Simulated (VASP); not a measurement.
# LaH3 (Fm-3m) in VASP: a series of runs

The runs below take LaH3 through relaxation of cell and atoms, single point, with PBEsol.

All numbers are computed with VASP 6.6.1; they aren't measurements. Logs are shortened: lines on timing, memory, paths and dates and some standing lists are left out, and cuts for length are marked.

**1. The cell of the first run**

Symmetry: Fm-3m, No. 225, cubic system. Conventional cell: a = 5.573 Å, b = 5.573 Å, c = 5.573 Å, α = 90.00°, β = 90.00°, γ = 90.00°. Within 3.2 Å of La (site symmetry m-3m) lie 14 H at 2.41 to 2.79 Å. Within 3.2 Å of H (site symmetry m-3m) lie 8 H at 2.41 Å and 6 La at 2.79 Å. H (site symmetry -43m) has 4 La at 2.41 Å and 10 H at 2.41 to 2.79 Å within 3.2 Å.

**2. Relaxation of cell and atoms, PBEsol**

Contents of INCAR:

```
PREC = Accurate
ENCUT = 500
EDIFF = 1E-7
ISMEAR = -1
SIGMA = 0.1
LREAL = False
LASPH = True
NELM = 200
ALGO = Normal
ISIF = 3
LWAVE = False
LCHARG = False
GGA = PS
IBRION = 2
NSW = 80
EDIFFG = -0.02
GGA_COMPAT = False
NELMIN = 4
LMAXMIX = 6
```

Contents of KPOINTS:

```
regular mesh
0
Gamma
  7 7 7
```

Contents of POSCAR:

```
LaH3
1.0
    3.9406770000      0.0000000000      0.0000000000
    1.9703385000      3.4127263901      0.0000000000
    1.9703385000      1.1375754634      3.2175492970
La H
1 3
Direct
    0.0000000000      0.0000000000      0.0000000000
    0.5000000000      0.5000000000      0.5000000000
    0.7500000000      0.7500000000      0.7500000000
    0.2500000000      0.2500000000      0.2500000000
```

Potentials or basis: VASP PAW PBE potentials, release 64 (La, H).

Launch:

```bash
> cat potpaw_PBE.64/La/POTCAR potpaw_PBE.64/H/POTCAR > POTCAR
> mpirun -np 1 vasp_std > vasp.out
```

OUTCAR:

```text
PREC = Accurate
   ENCUT = 500
   EDIFF = 1E-7
   ISMEAR = -1
   LREAL = False
   LASPH = True
   NELM = 200
   ISIF = 3
   GGA = PS
   IBRION = 2
   NSW = 80
   EDIFFG = -0.02
   NELMIN = 4

 ion  position               nearest neighbor table
   1  0.000  0.000  0.000-
   2  0.500  0.500  0.500-
   3  0.750  0.750  0.750-
   4  0.250  0.250  0.250-

  LATTYP: Found a face centered cubic cell.
 ALAT       =     5.5729588583

  Lattice vectors:

 A1 = (   3.9406770000,   0.0000000000,   0.0000000000)
 A2 = (   1.9703385000,   3.4127263901,   0.0000000000)
 A3 = (   1.9703385000,   1.1375754634,   3.2175492970)

Analysis of symmetry for initial positions (statically):
=====================================================================
 Subroutine PRICEL returns:
 Original cell was already a primitive cell.

 Routine SETGRP: Setting up the symmetry group for a
 face centered cubic supercell.

 Subroutine GETGRP returns: Found 48 space group operations
 (whereof 48 operations were pure point group operations)
 out of a pool of 48 trial point group operations.

The static configuration has the point symmetry O_h .

Analysis of symmetry for dynamics (positions and initial velocities):
=====================================================================
 Subroutine PRICEL returns:
 Original cell was already a primitive cell.

 Routine SETGRP: Setting up the symmetry group for a
 face centered cubic supercell.

 Subroutine GETGRP returns: Found 48 space group operations
 (whereof 48 operations were pure point group operations)
 out of a pool of 48 trial point group operations.

The dynamic configuration has the point symmetry O_h .

 Subroutine INISYM returns: Found 48 space group operations
 (whereof 48 operations are pure point group operations),
 and found     1 'primitive' translations

----------------------------------------------------------------------------------------

                                     Primitive cell

  volume of cell :      43.2711

  direct lattice vectors                    reciprocal lattice vectors
     3.940677000  0.000000000  0.000000000     0.253763503 -0.146510427 -0.103598516
     1.970338500  3.412726390  0.000000000     0.000000000  0.293020854 -0.103598516
     1.970338500  1.137575463  3.217549297     0.000000000  0.000000000  0.310795549

  length of vectors
[... 72 lines left out ...]
   PREC   = accura    normal or accurate (medium, high low for compatibility)
   ISTART =      0    job   : 0-new  1-cont  2-samecut
   ICHARG =      2    charge: 1-file 2-atom 10-const
   ISPIN  =      1    spin polarized calculation?
   LNONCOLLINEAR =      F non collinear calculations
   LSORBIT =      F    spin-orbit coupling
   LASPH  =      T    aspherical Exc in radial PAW
   ENCUT  =  500.0 eV  36.75 Ry    6.06 a.u.   7.18  7.18  7.18*2*pi/ulx,y,z
   NELM   =    200;   NELMIN=  4; NELMDL= -5     # of ELM steps
   EDIFF  = 0.1E-06   stopping-criterion for ELM
   LREAL  =      F    real-space projection
   EDIFFG = -.2E-01   stopping-criterion for IOM
   NSW    =     80    number of steps for IOM
   IBRION =      2    ionic relax: 0-MD 1-quasi-New 2-CG
   NFREE  =      1    steps in history (QN), initial steepest desc. (CG)
   ISIF   =      3    stress and relaxation
   ISYM   =      2    0-nonsym 1-usesym 2-fastsym
   POTIM  = 0.5000    time-step for ionic-motion
   TEBEG  =    0.0;   TEEND  =   0.0 temperature during run
   PSTRESS=    0.0 pullay stress
   NELECT =      14.0000    total number of electrons
   NUPDOWN=      -1.0000    fix difference up-down
   EMIN   =  10.00;   EMAX   =-10.00  energy-range for DOS
   EFERMI =   0.00;   METHOD = LEGACY
   ISMEAR =    -1;   SIGMA  =   0.10  broadening in eV -4-tet -1-fermi 0-gaus
   EFERMI_NEDOS =   21; number of points for ismear=-14 and -15
   IALGO  =     38    algorithm
   IMIX   =      4    mixing-type and parameters
     AMIX     =   0.40;   BMIX     =  1.00
     AMIX_MAG =   1.60;   BMIX_MAG =  1.00
  volume/ion in A,a.u.               =      10.82        73.00
  Fermi-wavevector in a.u.,A,eV,Ry     =   1.123876  2.123817 17.185477  1.263097
  Thomas-Fermi vector in A             =   2.260545
   LORBIT       =      0    0 simple, 1 ext, 2 COOP (PROOUT), +10 PAW based schemes
   GGA     = PS    functional components
   LHFCALC =     F    Hartree Fock is set to
   AEXX    =    0.0000 exact exchange contribution
   IVDW    =     0    specifies the selected vdW correction
   LEPSILON=     F    determine dielectric tensor
   LRPA    =     F    only Hartree local field effects (RPA)
 conjugate gradient relaxation of ions
 non-spin polarized calculation
  energy-cutoff  :      500.00
  volume of cell :       43.27
 maximum number of plane-waves:      1117
 NGX is ok and might be reduce to    30

--------------------------------------- Ionic step        1  -------------------------------------------

 number of electron      13.9999998 magnetization

 Free energy of the ion-electron system (eV)
  ---------------------------------------------------
  ext. energy  EPLUGINS =         0.00000000
  ---------------------------------------------------
  free energy    TOTEN  =       -17.69083329 eV

  energy without entropy =      -17.68624762  energy(sigma->0) =      -17.68854045

------------------------ aborting loop because EDIFF is reached ----------------------------------------

  FORCE on cell =-STRESS in cart. coord.  units (eV):
  Direction    XX          YY          ZZ          XY          YZ          ZX
  --------------------------------------------------------------------------------------
  -------------------------------------------------------------------------------------
  Total       -0.8861609     -0.8861609     -0.8861609     -0.0000000     -0.0000000     -0.0000000
  in kB      -32.8114665    -32.8114665    -32.8114665     -0.0000000     -0.0000000     -0.0000000
  external PRESSURE =     -32.8114665 kB  Pullay stress =       0.0000000 kB
[... 63 lines left out ...]
--------------------------------------- Ionic step        3  -------------------------------------------

 number of electron      13.9999999 magnetization

 Free energy of the ion-electron system (eV)
  ---------------------------------------------------
  ext. energy  EPLUGINS =         0.00000000
  ---------------------------------------------------
  free energy    TOTEN  =       -17.70929916 eV

  energy without entropy =      -17.70465501  energy(sigma->0) =      -17.70697709

 E-fermi :   7.8850     XC(G=0): -10.3584

 val. band max:        7.5882784819   @ k =   0.1429   0.0000   0.0000
 cond. band min:       8.1553655349   @ k =   0.4286   0.0000   0.0000
 fundamental gap:      0.5670870530
 Fermi energy:         7.8849613351

 k-point     1 :       0.0000    0.0000    0.0000
  band No.  band energies     occupation
      1     -25.2162      2.00000
      2      -8.4043      2.00000
      3      -8.4043      2.00000
      4      -8.4043      2.00000
      5      -0.1442      2.00000
      6       5.0233      2.00000
      7       8.2891      0.03453
      8       8.2891      0.03453
      9       8.2891      0.03453
     10       8.6230      0.00125
     11       9.4422      0.00000
[... 295 lines left out ...]
  FREE ENERGIE OF THE ION-ELECTRON SYSTEM (eV)
  ---------------------------------------------------
  free  energy   TOTEN  =       -17.7092991632 eV

  energy  without entropy=      -17.7046550136  energy(sigma->0) =      -17.70697709

 reached required accuracy - stopping structural energy minimisation
```

OSZICAR:

```text
N       E                     dE             d eps       ncg     rms          rms(c)
DAV:   1     0.113396033908E+03    0.11340E+03   -0.49740E+03   440   0.166E+03
DAV:   2    -0.125280908572E+02   -0.12592E+03   -0.12328E+03   704   0.226E+02
DAV:   3    -0.180137914054E+02   -0.54857E+01   -0.54685E+01   613   0.898E+01
[... 31 lines left out ...]
DAV:   4    -0.177092818055E+02   -0.10146E-04   -0.39606E-04   778   0.221E-01    0.180E-02
DAV:   5    -0.177092904579E+02   -0.86523E-05   -0.15497E-04   785   0.145E-01    0.190E-02
DAV:   6    -0.177092938522E+02   -0.33943E-05   -0.96332E-06   761   0.283E-02    0.162E-02
DAV:   7    -0.177092991125E+02   -0.52603E-05   -0.58968E-05   798   0.908E-02    0.286E-03
DAV:   8    -0.177092991632E+02   -0.50631E-07   -0.93332E-07   806   0.112E-02
   3 F= -.17709299E+02 E0= -.17706977E+02  d E =-.184659E-01
```

CONTCAR:

```text
LaH3
   1.00000000000000
     3.8873935810763487   -0.0000000000000000   -0.0000000000000000
     1.9436967905381743    3.3665815957119967   -0.0000000000004781
     1.9436967905381743    1.1221938652697641    3.1740435676301839
  La              H
     1     3
Direct
     0.0000000000000000    0.0000000000000000    0.0000000000000000
     0.5000000000000000    0.5000000000000000    0.5000000000000000
     0.7500000000000000    0.7500000000000000    0.7500000000000000
     0.2500000000000000    0.2500000000000000    0.2500000000000000

  0.00000000E+00  0.00000000E+00  0.00000000E+00
  0.00000000E+00  0.00000000E+00  0.00000000E+00
  0.00000000E+00  0.00000000E+00  0.00000000E+00
  0.00000000E+00  0.00000000E+00  0.00000000E+00
```

It took 1.8 min on 1 thread of Intel Xeon 8481C, shared host; peak memory 0.18 GiB.

What came out:

- Free energy: -17.7093 eV
- Relaxed volume: 10.38 Å³/atom
- Relaxed cell: a = 3.887 Å, b = 3.887 Å, c = 3.887 Å, α = 60.00°, β = 60.00°, γ = 60.00°
- Space group after relaxing (to 0.1 Å): Fm-3m (No. 225)
- Energy gained by relaxing: 4.6 meV/atom
- Ionic steps: 3
- Pressure after relaxing: 0.0 GPa
- Band gap on the k mesh: zero (bands 7 and 8 overlap by 0.13 eV)

The path:
| step | energy change (eV) | largest force (eV/Å) | pressure (GPa) | volume (Å³) |
| --- | --- | --- | --- | --- |
| 1 | 0.0000 | 0.0000 | -3.28 | 43.27 |
| 2 | -0.0176 | 0.0000 | -0.75 | 41.90 |
| 3 | -0.0185 | 0.0000 | -0.03 | 41.54 |

Final structure:
```
CELL_PARAMETERS angstrom
3.88739 0.00000 0.00000
1.94370 3.36658 0.00000
1.94370 1.12219 3.17404
ATOMIC_POSITIONS crystal
La 0.00000 0.00000 0.00000
H 0.50000 0.50000 0.50000
H 0.75000 0.75000 0.75000
H 0.25000 0.25000 0.25000
```

Caveat: the PAW data sets were made with another functional, which shifts forces and pressure a little; spin-orbit coupling is left out, which moves the levels of the heavy elements.

**3. Relaxation of cell and atoms, PBEsol, target pressure 45 GPa, at which the enthalpy is minimised**

Contents of INCAR:

```
ALGO = Normal
EDIFF = 1E-7
EDIFFG = -0.02
ENCUT = 500
GGA = PS
GGA_COMPAT = False
IBRION = 2
ISIF = 3
ISMEAR = -1
LASPH = True
LCHARG = False
LMAXMIX = 6
LREAL = False
LWAVE = False
NELM = 200
NELMIN = 4
NSW = 80
PREC = Accurate
PSTRESS = 450.0
SIGMA = 0.1
```

Contents of KPOINTS:

```
k-points
0
Gamma
  7 7 7
```

POSCAR is that of step 2.

Potentials or basis: VASP PAW PBE potentials, release 64 (La, H).

Launch:

```bash
> cat potpaw_PBE.64/La/POTCAR potpaw_PBE.64/H/POTCAR > POTCAR
> mpirun -np 1 vasp_std > vasp.out
```

Run time: 2.8 min. Hardware: 1 thread of Intel Xeon (Emerald Rapids), shared host; peak memory 0.19 GiB.

Results (log left out):

| Item | Value |
| --- | --- |
| Free energy | -16.5133 eV |
| Relaxed volume | 7.69 Å³/atom |
| Relaxed cell | a = 3.517 Å, b = 3.517 Å, c = 3.517 Å, α = 60.00°, β = 60.00°, γ = 60.00° |
| Space group after relaxing (to 0.1 Å) | Fm-3m (No. 225) |
| Energy change on relaxing (the run minimises the enthalpy) | +294.4 meV/atom |
| Ionic steps | 6 |
| Pressure after relaxing | 45.0 GPa |
| Band gap on the k mesh | zero (bands 7 and 8 overlap by 0.26 eV) |

Step by step:
| step | energy change (eV) | largest force (eV/Å) | pressure (GPa) | volume (Å³) |
| --- | --- | --- | --- | --- |
| 1 | 0.0000 | 0.0000 | -3.28 | 43.27 |
| 2 | 3.2351 | 0.0000 | 95.34 | 25.90 |
| 3 | 1.1610 | 0.0000 | 44.55 | 30.83 |
| 4 | 1.2235 | 0.0000 | 46.22 | 30.61 |
| 5 | 1.1547 | 0.0000 | 44.39 | 30.85 |
| 6 | 1.1776 | 0.0000 | 45.00 | 30.77 |

Final structure:
```
La H
1.0
     3.51727    0.00000    0.00000
     1.75864    3.04605    0.00000
     1.75864    1.01535    2.87184
La H
1 3
Direct
  0.00000 0.00000 0.00000
  0.50000 0.50000 0.50000
  0.75000 0.75000 0.75000
  0.25000 0.25000 0.25000
```

Levels at points of the mesh, in eV from the Fermi level:
```
           k point  band 3  band 4  band 5  band 6  band 7  band 8  band 9  band 10  band 11
(0.00, 0.00, 0.00)  -15.05  -15.05   -8.48   -3.49    0.45    0.45    0.45     1.44     2.32
```

Caveat: the cell is relaxed towards a set pressure, so the run minimises the enthalpy, not the energy; the volume moved by over 15 % at a fixed basis, so the end points are rough; the PAW data sets were made with another functional, which shifts forces and pressure a little; spin-orbit coupling is left out, which moves the levels of the heavy elements.

(Continued in part 2 of 2.)

The gap in the log of VASP goes by the Fermi energy; the results here count the filled bands.